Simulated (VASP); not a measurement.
Sb: single point with PBEsol

Crystal: Sb.

```
Sb
1.0
     2.89686    0.00000    0.00000
    -1.44843    2.50875    0.00000
     0.00000    0.00000    4.49787
Sb
2
Direct
  0.33333 0.66667 0.25000
  0.66667 0.33333 0.75000
```

This isn't the form of Sb at room conditions, which is rhombohedral.

- Program: VASP 6.6.1
- Task: single point
- Functional: PBEsol
- Potentials or basis: VASP PAW PBE potentials, release 64 (Sb)
- Cutoff: 500 eV
- k mesh: 6 × 6 × 4
- Occupations: gaussian, width 0.1 eV
- Spin: no spin polarisation

```json
{"Pressure": "94.9 GPa", "Band gap on the k mesh": "zero (bands 5 and 6 overlap by 12.79 eV)"}
```

Stress tensor (GPa, compression positive):
```
93.81  0.00  0.00
 0.00 93.81  0.00
 0.00  0.00 96.96
```

Levels at points of the mesh, in eV from the Fermi level:
| k point | band 2 | band 3 | band 4 | band 5 | band 6 | band 7 | band 8 | band 9 |
| --- | --- | --- | --- | --- | --- | --- | --- | --- |
| (0.00, 0.00, 0.00) | -10.28 | -9.89 | 5.10 | 5.10 | 7.74 | 7.74 | 8.33 | 8.85 |
| (0.50, 0.00, 0.00) | -11.20 | -4.35 | -4.15 | -4.05 | -1.42 | -0.59 | 4.06 | 6.26 |
| (0.00, 0.00, 0.50) | -16.34 | 0.10 | 0.10 | 6.75 | 6.75 | 6.75 | 6.75 | 8.59 |
| (0.50, 0.00, 0.50) | -10.30 | -9.05 | -9.05 | 1.78 | 1.78 | 3.86 | 3.86 | 5.59 |

Run time: 9.3 s on 1 thread of Intel Xeon 8481C, with other jobs on the host, peak memory 0.15 GiB.

Caveat: the k points lie up to 0.42 Å⁻¹ apart, too coarse for converged energies and pressures of a metal; the PAW data sets were made with another functional, which shifts forces and pressure a little; spin-orbit coupling is left out, which moves the levels of the heavy elements.
